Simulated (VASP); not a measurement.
Input of a VASP 6.6.1 run:

Contents of INCAR:

```
SYSTEM = Cd3HgTe4
ALGO = Normal
EDIFF = 1E-6
ENCUT = 520
GGA = PE
ISIF = 2
ISMEAR = 0
LASPH = .True.
LCHARG = .False.
LREAL = .False.
LWAVE = .False.
NBANDS = 46
NELM = 60
PREC = Accurate
SIGMA = 0.01
```

Contents of KPOINTS:

```
k-points
0
Gamma
  6 6 6
  0 0 0
```

The input POSCAR:

```
Cd3HgTe4
1.0
    6.6293392000      0.0000000000      0.0000000000
    0.0000000000      6.6293392000      0.0000000000
    0.0000000000      0.0000000000      6.6293392000
Cd Hg Te
3 1 4
Direct
    0.0000000000      0.5000000000      0.5000000000
    0.5000000000      0.0000000000      0.5000000000
    0.5000000000      0.5000000000      0.0000000000
    0.0000000000      0.0000000000      0.0000000000
    0.7490520000      0.7490520000      0.2509480000
    0.7490520000      0.2509480000      0.7490520000
    0.2509480000      0.7490520000      0.7490520000
    0.2509480000      0.2509480000      0.2509480000
```

Potentials or basis: VASP PAW PBE potentials, release 64 (Cd, Hg, Te).

Command:

```sh
$ cat potpaw_PBE.64/Cd/POTCAR potpaw_PBE.64/Hg/POTCAR potpaw_PBE.64/Te/POTCAR > POTCAR
$ mpirun -np 1 vasp_std > vasp.out
```

(1) Estimate the pressure.

(2) Estimate the band gap on the k mesh.

(3) Predict the largest force.

Answers

(1) 0.0 GPa.

(2) 0.18 eV.

(3) 0.004 eV/Å.

Caveat: spin-orbit coupling is left out, which moves the levels of the heavy elements.

The PBE single point behind this (8 atoms in its input) took 7.1 min on one MPI rank of Intel Xeon Platinum 8259CL (Skylake/Cascade Lake). The host was shared with other jobs.
